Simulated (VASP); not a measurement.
System: SnTeSe, a slab with vacuum.

```
Sn Se Te
1.0
     3.99154    0.00000    0.00000
    -1.99577    3.45678    0.00000
     0.00000    0.00000   30.33730
Sn Se Te
1 1 1
Direct
  0.00000 0.00000 0.29925
  0.33333 0.66667 0.34991
  0.66667 0.33333 0.24083
```

Base run:

* Program: VASP 6.6.1
* Functional: r2SCAN
* Potentials or basis: VASP PAW PBE potentials, release 64 (Sn_d, Se, Te)
* Cutoff: 520 eV
* k mesh: 12 × 12 × 1
* Occupations: fermi-dirac, width 0.02 eV
* Spin: no spin polarisation

Its results: band gap on the k mesh 0.15 eV (least direct gap 0.77 eV); largest force 0.035 eV/Å.

Question: The run is repeated on the same cell with these changes: functional from r2SCAN to PBE; further incar settings from ALGO = Normal; EDIFF = 1e-06; NBANDS = 20 to ALGO = Normal; EDIFF = 1e-07; NBANDS = 20. What comes out?

Answer: Band gap on the k mesh zero (bands 13 and 14 overlap by 0.03 eV); largest force 0.398 eV/Å.

Caveats: spin-orbit coupling is left out, which moves the levels of the heavy elements; semilocal functionals underestimate gaps, and a narrow one can read as zero (at least some runs); the PAW data sets were made with another functional, which shifts forces and pressure a little (at least some runs).

A k mesh can miss the band edges.

Wall time of the runs with 3 atoms in the input: PBE single point, 7.2 min; r2SCAN single point, 22 min. They ran on one MPI rank of Intel Xeon Platinum 8488C (Sapphire Rapids). Launch command: `mpirun -np 1 vasp_std > vasp.out`. Each time covers all that its run computed. The hosts were shared with other jobs.
